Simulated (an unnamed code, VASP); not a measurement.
## One calculation of Bi2TeO3, two programs

```
Bi Te O
1.0
     4.03574    0.00000    0.00000
    -2.01787    3.49505    0.00000
     0.00000    0.00000    8.96521
Bi Te O
2 1 3
Direct
  0.00000 0.00000 0.16636
  0.00000 0.00000 0.83364
  0.00000 0.00000 0.50000
  0.36236 0.00000 0.00000
  0.00000 0.36236 0.00000
  0.63764 0.63764 0.00000
```

Alike in both runs: task relaxation of cell and atoms; functional PBE; k mesh 6 × 6 × 2; occupations gaussian, width 0.1 eV; no spin polarisation.

|  | VASP | unnamed code |
| --- | --- | --- |
| version | VASP 6.6.1 | unnamed code |
| potentials or method | VASP PAW PBE potentials, release 64 (Bi_d, Te, O) | scalar-relativistic, plane waves, PAW |
| plane-wave cutoff (eV) | 600 | 420 |
| valence electrons in the cell | 54 | 64 |

```tsv
	VASP	unnamed code	unnamed code less VASP
gap on the k mesh at the Fermi level, each at its own relaxed structure (eV)	0.55	0.88	+0.335
relaxed volume (Å³/atom)	32.49	44.20	+11.705
relaxed length of the cell vector where the two differ most in proportion (Å)	5.099	5.937	+0.8382
```

One of these differences is far larger than is usual between the two programs; its cause wasn't traced. VASP's potentials hold 54 valence electrons a cell and the unnamed code's 64, so a difference there can come from the potentials and not from the codes.

Neither program's run includes spin-orbit coupling. Noted on VASP's run: the volume moved by over 15 %.

Run times:

|  | VASP | unnamed code |
| --- | --- | --- |
| wall time | not given | 189 s |
| run on | 1 core | 1 thread |
| processor | virtual AMD Turin | Arm Neoverse V2 |
| launch command | `mpirun -np 1 vasp_std > vasp.out` | `dft run input.yaml --threads 1 --pin off --max-ram 2560MiB --backend cpu --events-out ev --progress --plain --runs-dir out` |

Each time is that of a single run on a shared host, so it is rough. The unnamed code's time covers its whole relaxation, of 25 steps. The unnamed code was a development build. These times show the scale of the cost.
